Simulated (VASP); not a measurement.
A run of VASP 6.6.1:

POSCAR

```
BP
1.0
    0.0000000000      4.5366313447      4.5366313447
    4.5366313447      0.0000000000      4.5366313447
    4.5366313447      4.5366313447      0.0000000000
B P
8 8
Direct
    0.0004096652      0.0049824414      0.0092245759
   -0.0037858487      0.0021145646      0.5023932576
    0.0030226172      0.5009420707     -0.0019255477
    0.0005359704      0.5023640510      0.4912209811
    0.5087798246     -0.0084310355     -0.0020276058
    0.4916923661      0.0025172863      0.5022078778
    0.5078345197      0.4934601976     -0.0043832083
    0.4937901782      0.5014751756      0.5018538706
    0.1352026324      0.1253794846      0.1289680504
    0.1098502307      0.1266977535      0.6375003346
    0.1375779632      0.6278199139      0.1129751265
    0.1177998518      0.6286474001      0.6231684449
    0.6280742876      0.1206938493      0.1269473881
    0.6224847878      0.1249975933      0.6206587633
    0.6220544024      0.6173890465      0.1271464345
    0.6261603124      0.6285757610      0.6231367033
```

INCAR.step1

```
SYSTEM = BP
ALGO = Normal ; EDIFF = 1E-4
ENCUT = 520 ; GGA = PE
ISMEAR = -1 ; LASPH = .TRUE.
LCHARG = .FALSE. ; LREAL = Auto
LWAVE = .TRUE. ; NBANDS = 46
NELM = 80 ; PREC = Accurate
SIGMA = 0.02
```

The input INCAR.step2:

```
SYSTEM = BP
ALGO = Normal ; EDIFF = 1E-6
ENCUT = 520 ; ISIF = 2
ISMEAR = -1 ; ISTART = 1
LASPH = .TRUE. ; LCHARG = .FALSE.
LMIXTAU = .TRUE. ; LREAL = Auto
LWAVE = .FALSE. ; METAGGA = R2SCAN
NBANDS = 46 ; NELM = 80
PREC = Accurate ; SIGMA = 0.02
```

File KPOINTS:

```
k-points
0
G
  4 4 4
  0 0 0
```

Potentials or basis: VASP PAW PBE potentials, release 64 (B, P).

Run with:

```bash
$ cat potpaw_PBE.64/B/POTCAR potpaw_PBE.64/P/POTCAR > POTCAR
$ cp INCAR.step1 INCAR
$ mpirun -np 1 vasp_std > vasp.out
$ cp INCAR.step2 INCAR
$ mpirun -np 1 vasp_std > vasp.out
```

Hardware: 1 thread of Intel(R) Xeon(R) 6975P-C (Granite Rapids), with other jobs on the host.

Problem. How long does it take, and how much memory?

Solution. Run time: 11 min on 1 thread of Intel(R) Xeon(R) 6975P-C (Granite Rapids), on a shared host, peak memory 0.44 GiB. Counts: k points 36.
